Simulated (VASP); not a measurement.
# H (P4/mmm) in VASP: single point with PBE

Aim: the single point of H with PBE.

Everything below comes from runs of VASP 6.6.1. Logs are shortened: lines on timing, memory, paths and dates and some standing lists are left out, and cuts for length are marked.

### Step 1. The cell of the first run

Symmetry: P4/mmm, No. 123, tetragonal system. The conventional cell has a = 2.650 Å, b = 2.650 Å, c = 0.980 Å, α = 90.00°, β = 90.00°, γ = 90.00°. Within 1.3 Å of H (site symmetry 4/mmm) lie 2 H at 0.98 Å.

### Step 2. Single point, PBE

INCAR reads:

```
SYSTEM = H
ALGO = Normal ; EDIFF = 1E-6
ENCUT = 500 ; GGA = PE
GGA_COMPAT = .False. ; ISIF = 2
ISMEAR = 0 ; LASPH = .True.
LCHARG = .True. ; LELF = .True.
LREAL = .False. ; LVHAR = .True.
LWAVE = .False. ; NBANDS = 6
NELM = 120 ; PREC = Accurate
SIGMA = 0.05
```

KPOINTS reads:

```
k-points
0
Gamma
  14 14 34
  0 0 0
```

POSCAR reads:

```
H
1.0
    2.6496387389      0.0000000000      0.0000000000
    0.0000000000      2.6496387389      0.0000000000
    0.0000000000      0.0000000000      0.9804929200
H
1
Direct
    0.0000000000      0.0849172367      0.5000000000
```

Potentials or basis: VASP PAW PBE potentials, release 64 (H).

Started as:

```console
$ cat potpaw_PBE.64/H/POTCAR > POTCAR
$ mpirun -np 1 vasp_std > vasp.out
```

OUTCAR:

```text
SYSTEM = H
   EDIFF = 1E-6
   ENCUT = 500
   GGA = PE
   ISIF = 2
   ISMEAR = 0
   LASPH = .True.
   LREAL = .False.
   NELM = 120
   PREC = Accurate

 ion  position               nearest neighbor table
   1  0.000  0.085  0.500-

  LATTYP: Found a simple tetragonal cell.
 ALAT       =     2.6496387389
 C/A-ratio  =     0.3700477750

  Lattice vectors:

 A1 = (   2.6496387389,   0.0000000000,   0.0000000000)
 A2 = (   0.0000000000,   2.6496387389,   0.0000000000)
 A3 = (   0.0000000000,   0.0000000000,   0.9804929200)

Analysis of symmetry for initial positions (statically):
=====================================================================
 Subroutine PRICEL returns:
 Original cell was already a primitive cell.

 Routine SETGRP: Setting up the symmetry group for a
 simple tetragonal supercell.

 Subroutine GETGRP returns: Found 16 space group operations
 (whereof  4 operations were pure point group operations)
 out of a pool of 16 trial point group operations.

The static configuration has the point symmetry C_2v.
 The point group associated with its full space group is D_4h.

Analysis of symmetry for dynamics (positions and initial velocities):
=====================================================================
 Subroutine PRICEL returns:
 Original cell was already a primitive cell.

 Routine SETGRP: Setting up the symmetry group for a
 simple tetragonal supercell.

 Subroutine GETGRP returns: Found 16 space group operations
 (whereof  4 operations were pure point group operations)
 out of a pool of 16 trial point group operations.

The dynamic configuration has the point symmetry C_2v.
 The point group associated with its full space group is D_4h.

 Subroutine INISYM returns: Found 16 space group operations
 (whereof  4 operations are pure point group operations),
 and found     1 'primitive' translations

----------------------------------------------------------------------------------------

                                     Primitive cell

  volume of cell :       6.8836

  direct lattice vectors                    reciprocal lattice vectors
     2.649638739  0.000000000  0.000000000     0.377409941  0.000000000  0.000000000
     0.000000000  2.649638739  0.000000000     0.000000000  0.377409941  0.000000000
     0.000000000  0.000000000  0.980492920     0.000000000  0.000000000  1.019895177

  length of vectors
     2.649638739  2.649638739  0.980492920     0.377409941  0.377409941  1.019895177

  position of ions in fractional coordinates (direct lattice)
     0.000000000  0.084917237  0.500000000

  ion indices of the primitive-cell ions
   primitive index   ion index
                 1           1

----------------------------------------------------------------------------------------

 KPOINTS: k-points

Automatic generation of k-mesh.
 Grid dimensions read from file:
 generate k-points for:   14   14   34

 Generating k-lattice:

  Cartesian coordinates                     Fractional coordinates (reciprocal lattice)
     0.026957853  0.000000000  0.000000000     0.071428571  0.000000000  0.000000000
     0.000000000  0.026957853  0.000000000     0.000000000  0.071428571  0.000000000
     0.000000000  0.000000000  0.029996917     0.000000000  0.000000000  0.029411765

  Length of vectors
     0.026957853  0.026957853  0.029996917

  Shift w.r.t. Gamma in fractional coordinates (k-lattice)
     0.000000000  0.000000000  0.000000000

 Subroutine IBZKPT returns following result:
 ===========================================

 Found    648 irreducible k-points:

 Following reciprocal coordinates:
            Coordinates               Weight
  0.000000  0.000000  0.000000      1.000000
  0.071429  0.000000  0.000000      4.000000
  0.142857  0.000000  0.000000      4.000000
  0.214286  0.000000  0.000000      4.000000
  0.285714  0.000000  0.000000      4.000000
  0.357143  0.000000  0.000000      4.000000
[... 16 lines left out ...]
  0.285714  0.214286  0.000000      8.000000
  0.357143  0.214286  0.000000      8.000000
 [... further k-points ...]
   k-points           NKPTS =    648   k-points in BZ     NKDIM =    648   number of bands    NBANDS=      6
   number of dos      NEDOS =    301   number of ions     NIONS =      1
   total plane-waves  NPLWV =   3200
   dimension x,y,z NGX =    20 NGY =   20 NGZ =    8
   dimension x,y,z NGXF=    40 NGYF=   40 NGZF=   16
   ions per type =               1
   NGX,Y,Z   is equivalent  to a cutoff of  12.55, 12.55, 13.56 a.u.
   NGXF,Y,Z  is equivalent  to a cutoff of  25.10, 25.10, 27.13 a.u.
 SYSTEM =  H
   PREC   = accura    normal or accurate (medium, high low for compatibility)
   ISTART =      0    job   : 0-new  1-cont  2-samecut
   ICHARG =      2    charge: 1-file 2-atom 10-const
   ISPIN  =      1    spin polarized calculation?
   LNONCOLLINEAR =      F non collinear calculations
   LSORBIT =      F    spin-orbit coupling
   LASPH  =      T    aspherical Exc in radial PAW
   ENCUT  =  500.0 eV  36.75 Ry    6.06 a.u.   4.83  4.83  1.79*2*pi/ulx,y,z
   NELM   =    120;   NELMIN=  2; NELMDL= -5     # of ELM steps
   EDIFF  = 0.1E-05   stopping-criterion for ELM
   LREAL  =      F    real-space projection
   EDIFFG = 0.1E-04   stopping-criterion for IOM
   NSW    =      0    number of steps for IOM
   IBRION =     -1    ionic relax: 0-MD 1-quasi-New 2-CG
   NFREE  =      0    steps in history (QN), initial steepest desc. (CG)
   ISIF   =      2    stress and relaxation
   ISYM   =      2    0-nonsym 1-usesym 2-fastsym
   POTIM  = 0.5000    time-step for ionic-motion
   TEBEG  =    0.0;   TEEND  =   0.0 temperature during run
   PSTRESS=    0.0 pullay stress
   NELECT =       1.0000    total number of electrons
   NUPDOWN=      -1.0000    fix difference up-down
   EMIN   =  10.00;   EMAX   =-10.00  energy-range for DOS
   EFERMI =   0.00;   METHOD = LEGACY
   ISMEAR =     0;   SIGMA  =   0.05  broadening in eV -4-tet -1-fermi 0-gaus
   EFERMI_NEDOS =   21; number of points for ismear=-14 and -15
   IALGO  =     38    algorithm
   IMIX   =      4    mixing-type and parameters
     AMIX     =   0.40;   BMIX     =  1.00
     AMIX_MAG =   1.60;   BMIX_MAG =  1.00
  volume/ion in A,a.u.               =       6.88        46.45
  Fermi-wavevector in a.u.,A,eV,Ry     =   0.860602  1.626302 10.076956  0.740635
  Thomas-Fermi vector in A             =   1.978131
   LORBIT       =      0    0 simple, 1 ext, 2 COOP (PROOUT), +10 PAW based schemes
   GGA     = PE    functional components
   LHFCALC =     F    Hartree Fock is set to
   AEXX    =    0.0000 exact exchange contribution
   IVDW    =     0    specifies the selected vdW correction
   LEPSILON=     F    determine dielectric tensor
   LRPA    =     F    only Hartree local field effects (RPA)
 non-spin polarized calculation
 Gauss-broadening in eV      SIGMA  =   0.05
  energy-cutoff  :      500.00
  volume of cell :        6.88
 maximum number of plane-waves:       188
 NGX is ok and might be reduce to    20

 number of electron       1.0000000 magnetization

 Free energy of the ion-electron system (eV)
  ---------------------------------------------------
  ext. energy  EPLUGINS =         0.00000000
  ---------------------------------------------------
  free energy    TOTEN  =        -3.00981198 eV

  energy without entropy =       -3.00974311  energy(sigma->0) =       -3.00977754

 E-fermi :  -1.5207     XC(G=0):  -6.8069

 val. band max:       -1.5374296506   @ k =   0.0714   0.0714   0.2647
 cond. band min:      -1.5047253559   @ k =   0.4286   0.4286   0.2353
 fundamental gap:      0.0327042947
 Fermi energy:        -1.5206791973

 k-point     1 :       0.0000    0.0000    0.0000
  band No.  band energies     occupation
      1     -12.4914      2.00000
      2       8.3910      0.00000
      3      14.2054      0.00000
      4      14.2054      0.00000
      5      17.2536      0.00000
      6      35.0479      0.00000

 k-point     2 :       0.0714    0.0000    0.0000
  band No.  band energies     occupation
      1     -12.4326      2.00000
      2       7.8734      0.00000
      3      13.7783      0.00000
      4      14.2996      0.00000
      5      18.5448      0.00000
      6      32.8548      0.00000

 k-point     3 :       0.1429    0.0000    0.0000
  band No.  band energies     occupation
      1     -12.2632      2.00000
      2       6.5758      0.00000
      3      13.4863      0.00000
      4      14.5791      0.00000
      5      21.1729      0.00000
      6      30.3168      0.00000

 k-point     4 :       0.2143    0.0000    0.0000
  band No.  band energies     occupation
      1     -12.0026      2.00000
      2       5.0062      0.00000
      3      13.6105      0.00000
      4      15.0321      0.00000
      5      24.3468      0.00000
      6      28.0313      0.00000

 k-point     5 :       0.2857    0.0000    0.0000
  band No.  band energies     occupation
      1     -11.6883      2.00000
      2       3.5221      0.00000
      3      13.9837      0.00000
      4      15.6308      0.00000
      5      25.9976      0.00000
      6      26.6098      0.00000
[... 136 lines left out ...]
 k-point    21 :       0.5000    0.1429    0.0000
  band No.  band energies     occupation
      1     -10.8635      2.00000
      2       1.6759      0.00000
      3      11.0447      0.00000
      4      17.4031      0.00000
      5      22.2300      0.00000
      6      29.4930      0.00000

 k-point    22 :       0.2143    0.2143    0.0000
  band No.  band energies     occupation
      1     -11.5384      2.00000
      2       4.7855      0.00000
      3       8.4780      0.00000
      4      20.3233      0.00000
      5      22.1839      0.00000
      6      26.7203      0.00000

 k-point    23 :       0.2857    0.2143    0.0000
  band No.  band energies     occupation
      1     -11.2419      2.00000
      2       4.0337      0.00000
      3       8.1159      0.00000
      4      18.3395      0.00000
      5      23.6080      0.00000
      6      29.3718      0.00000

 k-point    24 :       0.3571    0.2143    0.0000
  band No.  band energies     occupation
      1     -10.9499      2.00000
      2       3.1111      0.00000
      3       8.3934      0.00000
      4      16.6289      0.00000
      5      24.5874      0.00000
      6      32.8349      0.00000

 [... further k-points ...]

------------------------ aborting loop because EDIFF is reached ----------------------------------------

  FORCE on cell =-STRESS in cart. coord.  units (eV):
  Direction    XX          YY          ZZ          XY          YZ          ZX
  --------------------------------------------------------------------------------------
  -------------------------------------------------------------------------------------
  Total        0.0702770      0.0702770      0.0517553     -0.0000000      0.0000000      0.0000000
  in kB       16.3570952     16.3570952     12.0461317     -0.0000000      0.0000000      0.0000000
  external PRESSURE =      14.9201074 kB  Pullay stress =       0.0000000 kB

 VOLUME and BASIS-vectors are now :
 -----------------------------------------------------------------------------
  energy-cutoff  :      500.00
  volume of cell :        6.88
      direct lattice vectors                 reciprocal lattice vectors
     2.649638739  0.000000000  0.000000000     0.377409941  0.000000000  0.000000000
     0.000000000  2.649638739  0.000000000     0.000000000  0.377409941  0.000000000
     0.000000000  0.000000000  0.980492920     0.000000000  0.000000000  1.019895177

 POSITION                                       TOTAL-FORCE (eV/Angst)
 -----------------------------------------------------------------------------------
      0.00000      0.22500      0.49025         0.000000      0.000000      0.000000
 -----------------------------------------------------------------------------------
    total drift:                               -0.000000      0.000001      0.000000

  FREE ENERGIE OF THE ION-ELECTRON SYSTEM (eV)
  ---------------------------------------------------
  free  energy   TOTEN  =        -3.0098119770 eV

  energy  without entropy=       -3.0097431096  energy(sigma->0) =       -3.00977754
```

Run time: 17 s. Hardware: 1 thread of Intel Xeon Platinum 8259CL at 2.50GHz (Skylake/Cascade Lake), shared host; peak memory 0.12 GiB.

What came out:

- Free energy: -3.0098 eV
- Pressure: 1.5 GPa
- Band gap on the k mesh: zero (an odd number of electrons rules out a gap without spin polarisation)

Caveat: an odd number of electrons without spin polarisation forces a metal; a magnetic or distorted state may lie lower.

The gap in the log of VASP goes by the Fermi energy; the results here count the filled bands.